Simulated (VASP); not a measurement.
# SiC (Fm-3m) in VASP: notebook

The runs below take SiC through vibrations by perturbation theory, elastic constants, with LDA.

Program: VASP 6.6.1. These are calculated values, not measurements. Logs are shortened: lines on timing, memory, paths and dates and some standing lists are left out, and cuts for length are marked.

## (1) The cell of the first run

The structure is cubic, space group Fm-3m (No. 225). The conventional cell has a = 3.757 Å, b = 3.757 Å, c = 3.757 Å, α = 90.00°, β = 90.00°, γ = 90.00°. Within 2.5 Å of C (site symmetry m-3m) lie 6 Si at 1.88 Å. Si (site symmetry m-3m) has 6 C at 1.88 Å within 2.5 Å.

## (2) Vibrations by perturbation theory, LDA

File INCAR:

```
PREC     = Accurate       # precision mode
ENCUT    = 520            # plane-wave cutoff, eV
EDIFF    = 1E-8           # SCF threshold, eV
ISMEAR   = 0              # smearing method
SIGMA    = 0.01           # smearing width, eV
LREAL    = F              # projectors in reciprocal space
LASPH    = T              # aspherical terms in the spheres
NELM     = 100            # most SCF steps
ALGO     = Normal         # electronic algorithm
ISIF     = 2              # what is computed and relaxed
LWAVE    = F              # write WAVECAR
LCHARG   = F              # write CHGCAR
GGA      = CA             # functional
NBANDS   = 11             # bands
IBRION   = 8              # ionic algorithm
NSW      = 1              # ionic steps
LEPSILON = T              # dielectric tensor by DFPT
```

File KPOINTS:

```
Automatic mesh
0
Gamma
  20 20 20
```

File POSCAR:

```
SiC
1.0
    0.0000000000      1.8783000000      1.8783000000
    1.8783000000      0.0000000000      1.8783000000
    1.8783000000      1.8783000000      0.0000000000
C Si
1 1
Direct
    0.0000000000      0.0000000000      0.0000000000
    0.5000000000      0.5000000000      0.5000000000
```

Potentials or basis: VASP PAW LDA potentials, release 64 (C, Si).

Run with:

```bash
$ cat potpaw_LDA.64/C/POTCAR potpaw_LDA.64/Si/POTCAR > POTCAR
$ mpirun -np 1 vasp_std > vasp.out
```

OUTCAR:

```text
PREC = Accurate
   ENCUT = 520
   EDIFF = 1E-8
   ISMEAR = 0
   LREAL = F
   LASPH = T
   NELM = 100
   ISIF = 2
   GGA = CA
   IBRION = 8
   NSW = 1
   LEPSILON = T

 ion  position               nearest neighbor table
   1  0.000  0.000  0.000-   2 1.88   2 1.88   2 1.88   2 1.88   2 1.88   2 1.88
   2  0.500  0.500  0.500-   1 1.88   1 1.88   1 1.88   1 1.88   1 1.88   1 1.88

  LATTYP: Found a face centered cubic cell.
 ALAT       =     3.7566000000

  Lattice vectors:

 A1 = (   0.0000000000,   1.8783000000,   1.8783000000)
 A2 = (   1.8783000000,   0.0000000000,   1.8783000000)
 A3 = (   1.8783000000,   1.8783000000,   0.0000000000)

Analysis of symmetry for initial positions (statically):
=====================================================================
 Subroutine PRICEL returns:
 Original cell was already a primitive cell.

 Routine SETGRP: Setting up the symmetry group for a
 face centered cubic supercell.

 Subroutine GETGRP returns: Found 48 space group operations
 (whereof 48 operations were pure point group operations)
 out of a pool of 48 trial point group operations.

The static configuration has the point symmetry O_h .

Analysis of symmetry for dynamics (positions and initial velocities):
=====================================================================
 Subroutine PRICEL returns:
 Original cell was already a primitive cell.

 Routine SETGRP: Setting up the symmetry group for a
 face centered cubic supercell.

 Subroutine GETGRP returns: Found 48 space group operations
 (whereof 48 operations were pure point group operations)
 out of a pool of 48 trial point group operations.

The dynamic configuration has the point symmetry O_h .

 Subroutine INISYM returns: Found 48 space group operations
 (whereof 48 operations are pure point group operations),
 and found     1 'primitive' translations

----------------------------------------------------------------------------------------

[... 567 lines left out ...]

 MACROSCOPIC STATIC DIELECTRIC TENSOR (including local field effects in DFT)
 ------------------------------------------------------
           8.765125     0.000000    -0.000000
          -0.000000     8.765125     0.000000
           0.000000     0.000000     8.765125
 ------------------------------------------------------

 PIEZOELECTRIC TENSOR (including local field effects)  for field in x, y, z        (e  Angst)
          XX          YY          ZZ          XY          YZ          ZX
  --------------------------------------------------------------------------------
  x     0.00000     0.00000     0.00000     0.00000     0.00000     0.00000
  y     0.00000     0.00000     0.00000     0.00000     0.00000     0.00000
  z     0.00000     0.00000     0.00000     0.00000     0.00000     0.00000

 PIEZOELECTRIC TENSOR (including local field effects)  for field in x, y, z        (C/m^2)
          XX          YY          ZZ          XY          YZ          ZX
  --------------------------------------------------------------------------------
  x     0.00000     0.00000     0.00000     0.00000     0.00000     0.00000
  y     0.00000     0.00000     0.00000     0.00000     0.00000     0.00000
  z     0.00000     0.00000     0.00000     0.00000     0.00000     0.00000

 BORN EFFECTIVE CHARGES (including local field effects) (in |e|, cummulative output)
 ---------------------------------------------------------------------------------
 ion    1
    1    -3.73632     0.00000    -0.00000
    2    -0.00000    -3.73632    -0.00000
    3     0.00000    -0.00000    -3.73632
 ion    2
    1     3.73632    -0.00000     0.00000
    2     0.00000     3.73632     0.00000
    3    -0.00000     0.00000     3.73632

 INTERNAL STRAIN TENSOR FOR ION    2 for displacements in x,y,z  (eV/Angst):
          X           Y           Z          XY          YZ          ZX
  --------------------------------------------------------------------------------
  x     0.00000     0.00000     0.00000     0.00000     0.00000     0.00000
  y     0.00000     0.00000     0.00000     0.00000     0.00000     0.00000
  z     0.00000     0.00000     0.00000     0.00000     0.00000     0.00000

 SECOND DERIVATIVES (NOT SYMMETRIZED)
 ------------------------------------
               1X          1Y          1Z          2X          2Y          2Z
  1X   -16.532852    0.000000    0.000000   16.532852    0.000000    0.000000
  1Y     0.000000  -16.532852    0.000000    0.000000   16.532852    0.000000
  1Z     0.000000    0.000000  -16.532852    0.000000    0.000000   16.532852
  2X    16.536884    0.000000    0.000000  -16.536884    0.000000    0.000000
  2Y     0.000000   16.536884    0.000000    0.000000  -16.536884    0.000000
  2Z     0.000000    0.000000   16.536884    0.000000    0.000000  -16.536884

 Eigenvectors and eigenvalues of the dynamical matrix
 ----------------------------------------------------

   1 f  =   21.916147 THz   137.703214 2PiTHz  731.043979 cm-1    90.637861 meV
             X         Y         Z           dx          dy          dz
      0.000000  0.000000  0.000000     0.000000    0.836895    0.000000
      1.878300  1.878300  1.878300     0.000000   -0.547364    0.000000
[... 21 lines left out ...]
   6 f/i=    0.001224 THz     0.007691 2PiTHz    0.040832 cm-1     0.005062 meV
             X         Y         Z           dx          dy          dz
      0.000000  0.000000  0.000000     0.000000    0.000000   -0.547364
      1.878300  1.878300  1.878300     0.000000    0.000000   -0.836895

--------------------------------------------------------------------------------------------------------

 MACROSCOPIC STATIC DIELECTRIC TENSOR IONIC CONTRIBUTION
 ------------------------------------------------------
          11.527296    -0.000000    -0.000000
          -0.000000    11.527296     0.000000
          -0.000000     0.000000    11.527296
 ------------------------------------------------------

 ELASTIC MODULI CONTR FROM IONIC RELAXATION (kBar)
 Direction    XX          YY          ZZ          XY          YZ          ZX
 --------------------------------------------------------------------------------
 XX           0.0000      0.0000      0.0000      0.0000      0.0000      0.0000
 YY           0.0000      0.0000      0.0000      0.0000      0.0000      0.0000
 ZZ           0.0000      0.0000      0.0000      0.0000      0.0000      0.0000
 XY           0.0000      0.0000      0.0000      0.0000      0.0000      0.0000
 YZ           0.0000      0.0000      0.0000      0.0000      0.0000      0.0000
 ZX           0.0000      0.0000      0.0000      0.0000      0.0000      0.0000
 --------------------------------------------------------------------------------

 PIEZOELECTRIC TENSOR IONIC CONTR  for field in x, y, z        (C/m^2)
          XX          YY          ZZ          XY          YZ          ZX
  --------------------------------------------------------------------------------
  x     0.00000     0.00000     0.00000     0.00000     0.00000     0.00000
  y     0.00000     0.00000     0.00000     0.00000     0.00000     0.00000
  z     0.00000     0.00000     0.00000     0.00000     0.00000     0.00000
```

OSZICAR:

```text
N       E                     dE             d eps       ncg     rms          rms(c)
DAV:   1     0.225232359298E+01    0.22523E+01   -0.44092E+03  5696   0.694E+02
DAV:   2    -0.162104650779E+02   -0.18463E+02   -0.17464E+02  7301   0.113E+02
DAV:   3    -0.166638326038E+02   -0.45337E+00   -0.45236E+00  6761   0.134E+01
DAV:   4    -0.166647065891E+02   -0.87399E-03   -0.87395E-03  6274   0.724E-01
[... 135 lines left out ...]
RMM:   6    -0.144862469106E-01   -0.11707E-06   -0.20307E-09 22796   0.322E-04    0.418E-04
RMM:   7    -0.144855813331E-01    0.66558E-06   -0.15604E-11 23208   0.180E-04    0.725E-05
RMM:   8    -0.144857118997E-01   -0.13057E-06    0.11480E-09 24198   0.196E-05    0.144E-05
RMM:   9    -0.144856794673E-01    0.32432E-07    0.21436E-10 23891   0.905E-06    0.489E-07
RMM:  10    -0.144856792256E-01    0.24171E-09   -0.82950E-10 18431   0.320E-06    0.215E-07
 Linear response finished
```

stdout:

```text
POSCAR found type information on POSCAR C Si
 POSCAR found :  2 types and       2 ions
 scaLAPACK will be used
 LDA part: xc-table for (Slater(with rela. corr.)+CA(PZ))
 , standard interpolation
 POSCAR, INCAR and KPOINTS ok, starting setup
 FFT: planning ... GRIDC
 FFT: planning ... GRID_SOFT
 FFT: planning ... GRID
 WAVECAR not read
 entering main loop
[... 23 lines left out ...]
  Direction:   3
 dielectric tensor                  component  3 :     1.181     2.831     8.765
 Linear response DOF=           2
 Linear response progress:
 first order change of Fermi-energy  -0.30508E-04
 force on displaced ion       1 direction 1 : -16.533   0.000   0.000
 Born effective charge ion    1 direction 1 :  -3.736   0.000   0.000
 Linear response progress:
 first order change of Fermi-energy   0.26759E-04
 force on displaced ion       2 direction 1 : -16.537   0.000   0.000
 Born effective charge ion    2 direction 1 :   3.736   0.000   0.000
 Born effective charges drift removed
 Linear response finished
```

Wall time 15 min (1 thread of Intel Xeon 8259CL, shared host); peak memory 0.31 GiB.

What came out:

```
Electronic dielectric tensor (diagonal)                 : 8.77
Born charges (mean of the diagonal)                     : C -3.74; Si +3.74 e
Highest phonon frequency at Γ, LO-TO splitting left out : 731 cm⁻¹
```

Phonon frequencies in cm⁻¹ (negative: imaginary):
| q point | frequencies |
| --- | --- |
| (0.000, 0.000, 0.000) | 0 0 0 731 731 731 |

Electronic dielectric tensor:
```
8.77 0.00 0.00
0.00 8.77 0.00
0.00 0.00 8.77
```

Born effective charge tensors (e):
atom 1, C
```
-3.74  0.00  0.00
 0.00 -3.74  0.00
 0.00  0.00 -3.74
```
atom 2, Si
```
3.74 0.00 0.00
0.00 3.74 0.00
0.00 0.00 3.74
```

Caveat: the cell stands under pressure or tension, which shifts response properties.

## (3) Vibrations by perturbation theory, LDA

This run uses another cell than the first one, of 8.80 Å³/atom.

File INCAR:

```
PREC = Accurate
ENCUT = 520
EDIFF = 1E-8
ISMEAR = -1
SIGMA = 0.15
LREAL = False
LASPH = True
NELM = 100
ALGO = Normal
ISIF = 2
LWAVE = False
LCHARG = False
GGA = CA
NBANDS = 11
IBRION = 8
NSW = 1
```

File KPOINTS:

```
regular mesh
0
Gamma
  18 18 18
```

File POSCAR:

```
SiC
1.0
    0.0000000000      2.0645000000      2.0645000000
    2.0645000000      0.0000000000      2.0645000000
    2.0645000000      2.0645000000      0.0000000000
C Si
1 1
Direct
    0.0000000000      0.0000000000      0.0000000000
    0.5000000000      0.5000000000      0.5000000000
```

Potentials or basis: VASP PAW LDA potentials, release 64 (C, Si).

Run with:

```bash
$ cat potpaw_LDA.64/C/POTCAR potpaw_LDA.64/Si/POTCAR > POTCAR
$ mpirun -np 1 vasp_std > vasp.out
```

OUTCAR:

```text
PREC = Accurate
   ENCUT = 520
   EDIFF = 1E-8
   ISMEAR = -1
   LREAL = False
   LASPH = True
   NELM = 100
   ISIF = 2
   GGA = CA
   IBRION = 8
   NSW = 1

 ion  position               nearest neighbor table
   1  0.000  0.000  0.000-   2 2.06   2 2.06   2 2.06   2 2.06   2 2.06   2 2.06
   2  0.500  0.500  0.500-   1 2.06   1 2.06   1 2.06   1 2.06   1 2.06   1 2.06

  LATTYP: Found a face centered cubic cell.
 ALAT       =     4.1290000000

  Lattice vectors:

 A1 = (   0.0000000000,   2.0645000000,   2.0645000000)
 A2 = (   2.0645000000,   0.0000000000,   2.0645000000)
 A3 = (   2.0645000000,   2.0645000000,   0.0000000000)

Analysis of symmetry for initial positions (statically):
=====================================================================
 Subroutine PRICEL returns:
 Original cell was already a primitive cell.

 Routine SETGRP: Setting up the symmetry group for a
 face centered cubic supercell.

 Subroutine GETGRP returns: Found 48 space group operations
 (whereof 48 operations were pure point group operations)
 out of a pool of 48 trial point group operations.

The static configuration has the point symmetry O_h .

Analysis of symmetry for dynamics (positions and initial velocities):
=====================================================================
 Subroutine PRICEL returns:
 Original cell was already a primitive cell.

 Routine SETGRP: Setting up the symmetry group for a
 face centered cubic supercell.

 Subroutine GETGRP returns: Found 48 space group operations
 (whereof 48 operations were pure point group operations)
[... 521 lines left out ...]
    total drift:                                0.000000     -0.000000     -0.000000

  FREE ENERGIE OF THE ION-ELECTRON SYSTEM (eV)
  ---------------------------------------------------
  free  energy   TOTEN  =       -15.2194578729 eV

  energy  without entropy=      -15.1932032841  energy(sigma->0) =      -15.20633058

[... ionic steps 2 to 3 ...]

--------------------------------------- Ionic step        4  -------------------------------------------

------------------------ aborting loop because EDIFF is reached ----------------------------------------

[... ionic steps 5 to 6 ...]

--------------------------------------- Ionic step        7  -------------------------------------------

 Free energy of the ion-electron system (eV)
  ---------------------------------------------------
  ---------------------------------------------------
  free energy    TOTEN  =        -0.01341973 eV

  energy without entropy =       -0.01341974

------------------------ aborting loop because EDIFF is reached ----------------------------------------

 INTERNAL STRAIN TENSOR  FOR ION    2  DIRECTION 1   (eV/Angst):
 -----------------------------------------------------------------------------
     0.01631  0.00000 -0.00000
     0.00000 -0.00988  0.00000
     0.00000  0.00000 -0.00988

 INTERNAL STRAIN TENSOR FOR ION    2 for displacements in x,y,z  (eV/Angst):
          X           Y           Z          XY          YZ          ZX
  --------------------------------------------------------------------------------
  x     0.00000     0.00000     0.00000     0.00000     0.00000     0.00000
  y     0.00000     0.00000     0.00000     0.00000     0.00000     0.00000
  z     0.00000     0.00000     0.00000     0.00000     0.00000     0.00000

 SECOND DERIVATIVES (NOT SYMMETRIZED)
 ------------------------------------
               1X          1Y          1Z          2X          2Y          2Z
  1X    -2.387267    0.000000    0.000000    2.387267    0.000000    0.000000
  1Y     0.000000   -2.387267    0.000000    0.000000    2.387267    0.000000
  1Z     0.000000    0.000000   -2.387267    0.000000    0.000000    2.387267
  2X     2.385670    0.000000    0.000000   -2.385670    0.000000    0.000000
  2Y     0.000000    2.385670    0.000000    0.000000   -2.385670    0.000000
  2Z     0.000000    0.000000    2.385670    0.000000    0.000000   -2.385670

 Eigenvectors and eigenvalues of the dynamical matrix
 ----------------------------------------------------

   1 f  =    8.326864 THz    52.319227 2PiTHz  277.754272 cm-1    34.437125 meV
             X         Y         Z           dx          dy          dz
      0.000000  0.000000  0.000000    -0.837009    0.000000    0.000000
      2.064500  2.064500  2.064500     0.547189    0.000000    0.000000
[... 21 lines left out ...]
   6 f/i=    0.001277 THz     0.008021 2PiTHz    0.042584 cm-1     0.005280 meV
             X         Y         Z           dx          dy          dz
      0.000000  0.000000  0.000000     0.000000   -0.547189    0.000000
      2.064500  2.064500  2.064500     0.000000   -0.837009    0.000000

--------------------------------------------------------------------------------------------------------

 ELASTIC MODULI CONTR FROM IONIC RELAXATION (kBar)
 Direction    XX          YY          ZZ          XY          YZ          ZX
 --------------------------------------------------------------------------------
 XX           0.0000      0.0000      0.0000      0.0000      0.0000      0.0000
 YY           0.0000      0.0000      0.0000      0.0000      0.0000      0.0000
 ZZ           0.0000      0.0000      0.0000      0.0000      0.0000      0.0000
 XY           0.0000      0.0000      0.0000      0.0000      0.0000      0.0000
 YZ           0.0000      0.0000      0.0000      0.0000      0.0000      0.0000
 ZX           0.0000      0.0000      0.0000      0.0000      0.0000      0.0000
 --------------------------------------------------------------------------------
```

OSZICAR:

```text
N       E                     dE             d eps       ncg     rms          rms(c)
DAV:   1     0.129068221030E+01    0.12907E+01   -0.41198E+03  4314   0.671E+02
DAV:   2    -0.160535541381E+02   -0.17344E+02   -0.16485E+02  5550   0.100E+02
DAV:   3    -0.166287690352E+02   -0.57521E+00   -0.56318E+00  5220   0.142E+01
DAV:   4    -0.166305718319E+02   -0.18028E-02   -0.18026E-02  4803   0.976E-01
[... 36 lines left out ...]
RMM:   7    -0.134196340999E-01    0.11621E-05   -0.17040E-09 17258   0.194E-04    0.736E-05
RMM:   8    -0.134197740197E-01   -0.13992E-06   -0.10062E-09 18200   0.369E-05    0.106E-05
RMM:   9    -0.134197304060E-01    0.43614E-07   -0.79710E-10 18041   0.240E-05    0.768E-07
RMM:  10    -0.134197333758E-01   -0.29698E-08    0.20155E-10 14824   0.171E-05    0.339E-07
 Linear response finished
```

stdout:

```text
POSCAR found type information on POSCAR C Si
 POSCAR found :  2 types and       2 ions
 scaLAPACK will be used
 LDA part: xc-table for (Slater(with rela. corr.)+CA(PZ))
 , standard interpolation
 POSCAR, INCAR and KPOINTS ok, starting setup
 FFT: planning ... GRIDC
 FFT: planning ... GRID_SOFT
 FFT: planning ... GRID
 WAVECAR not read
 entering main loop
 Linear response reoptimize wavefunctions to high precision
 Linear response DOF=           2
 Linear response progress:
 first order change of Fermi-energy   0.19555E-02
 force on displaced ion       1 direction 1 :  -2.387   0.000   0.000
 Linear response progress:
 first order change of Fermi-energy  -0.29320E-03
 force on displaced ion       2 direction 1 :  -2.386   0.000   0.000
 Linear response finished
```

It took 7.1 min on 1 thread of Intel Xeon 8259CL, shared host; peak memory 0.27 GiB.

Results:

```yaml
Highest_phonon_frequency_at_Γ_LO-TO_splitting_left_out: 278 cm⁻¹
```

Phonon frequencies in cm⁻¹ (negative: imaginary):
| q point | frequencies |
| --- | --- |
| (0.000, 0.000, 0.000) | 0 0 0 278 278 278 |

Caveat: the cell stands under pressure or tension, which shifts response properties.

## (4) Elastic constants, LDA

This run uses another cell than the first one, of 8.14 Å³/atom.

File INCAR:

```
ALGO = Normal
EDIFF = 1E-8
ENCUT = 600
IBRION = 6
ISIF = 3
ISMEAR = -1
LASPH = True
LCHARG = False
LREAL = False
LWAVE = False
NBANDS = 11
NELM = 60
NFREE = 2
NSW = 1
POTIM = 0.015
PREC = Accurate
SIGMA = 0.15
```

File KPOINTS:

```
k-points
0
Gamma
  18 18 18
```

File POSCAR:

```
SiC
1.0
    0.0000000000      2.0115000000      2.0115000000
    2.0115000000      0.0000000000      2.0115000000
    2.0115000000      2.0115000000      0.0000000000
C Si
1 1
Direct
    0.0000000000      0.0000000000      0.0000000000
    0.5000000000      0.5000000000      0.5000000000
```

Run with:

```bash
$ cat potpaw_LDA.64/C/POTCAR potpaw_LDA.64/Si/POTCAR > POTCAR
$ mpirun -np 1 vasp_std > vasp.out
```

It took 52 min on 1 thread of Intel Xeon 8259CL, shared host; peak memory 0.58 GiB.

Results (log left out):

| Property | Result |
| --- | --- |
| Elastic constants C11, C12, C44 | 430, 169, 339 GPa |
| Voigt bulk modulus | 256 GPa |
| Highest phonon frequency at Γ, LO-TO splitting left out | 415 cm⁻¹ |

Phonon frequencies in cm⁻¹ (negative: imaginary):
| q point | frequencies |
| --- | --- |
| (0.000, 0.000, 0.000) | 0 0 0 415 415 415 |

Elastic tensor in Voigt notation (GPa, in the Cartesian axes of the cell as first typed):
```
430 169 169   0   0   0
169 430 169   0   0   0
169 169 430   0   0   0
  0   0   0 339   0   0
  0   0   0   0 339   0
  0   0   0   0   0 339
```

Clamped-ion elastic tensor (GPa):
```
430 169 169   0   0   0
169 430 169   0   0   0
169 169 430   0   0   0
  0   0   0 339   0   0
  0   0   0   0 339   0
  0   0   0   0   0 339
```

Pressure term: the cell is under a tension of 2.2 GPa (a pressure of −2.2 GPa), the mean of the first three numbers on OUTCAR's first "in kB" line. VASP's IBRION = 6 tables leave the pressure out of the nine constants of the upper-left block (C11, C12, …, C33). This is a convention, and it matters only for a stressed cell: the moduli and the test of stability need the slopes of stress against strain, which include it. So 2.2 GPa was taken from those nine, and the others, such as C44, are unchanged. That makes C11 430 GPa in place of 432, and the Voigt bulk modulus 256 GPa in place of 258.

Caveat: the cell is under stress, which shifts elastic constants.
